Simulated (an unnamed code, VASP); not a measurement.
KF in VASP and in the unnamed code

INCAR

```
SYSTEM = KF
PREC = Accurate
ENCUT = 520
EDIFF = 1E-6
ISMEAR = 0
SIGMA = 0.05
LREAL = .FALSE.
LASPH = .TRUE.
NELM = 60
ALGO = Normal
ISIF = 2
LWAVE = .FALSE.
LCHARG = .TRUE.
GGA = PE
LELF = .TRUE.
LVHAR = .TRUE.
NBANDS = 15
```

KPOINTS

```
Automatic mesh
0
G
  8 8 8
  0 0 0
```

POSCAR

```
KF
1.0
    0.0579701972      2.7253105590      2.7253105590
    2.7253105590      0.0579701972      2.7253105590
    2.7253105590      2.7253105590      0.0579701972
K F
1 1
Direct
    0.0000000000      0.0000000000      0.0000000000
    0.5000000000      0.5000000000      0.5000000000
```

Input for the unnamed code:

```yaml
crystal:
  lattice:
    - [0.0579701972, 2.725310559, 2.725310559]
    - [2.725310559, 0.0579701972, 2.725310559]
    - [2.725310559, 2.725310559, 0.0579701972]
  atoms:
    - { symbol: K, position: [0.0, 0.0, 0.0] }
    - { symbol: F, position: [0.5, 0.5, 0.5] }
basis:
  ecutwfc: 520.0
kpoints:
  mp_grid: { grid: [8, 8, 8] }
hamiltonian:
  xc: pbe
scf:
  occupations: { method: gaussian, width: 0.05 }
output:
  forces: true
  stress: true
  eigenvalues: true
```

Alike in both runs: task single point; functional PBE; k mesh 8 × 8 × 8; occupations gaussian, width 0.05 eV; no spin polarisation.

```csv
,VASP,unnamed code
version,VASP 6.6.1,unnamed code
potentials or method,"VASP PAW PBE potentials, release 64 (K_sv, F)","scalar-relativistic, plane waves, PAW"
plane-wave cutoff (eV),520,520
valence electrons in the cell,16,16
```

```tsv
	VASP	unnamed code	unnamed code less VASP
gap on the k mesh at the Fermi level (eV)	6.01	6.03	+0.015
least direct gap on the mesh (eV)	6.01	6.03	+0.015
pressure (GPa)	0.5	0.5	-0.02
traceless stress, the component that is largest in VASP (GPa)	-0.30	-0.31	-0.004
```

Run times:

- unnamed code: 1.1 s of wall time on 1 thread of an Intel Xeon 6975P-C (Granite Rapids), started by `dft run input.yaml --threads 1 --pin off --max-ram 2048MiB --backend cpu --events-out ev --progress --plain --runs-dir out`.

Each time is that of a single run on a host shared with other jobs, which can slow it. A run may also have computed things that aren't shown. The unnamed code was a development build.
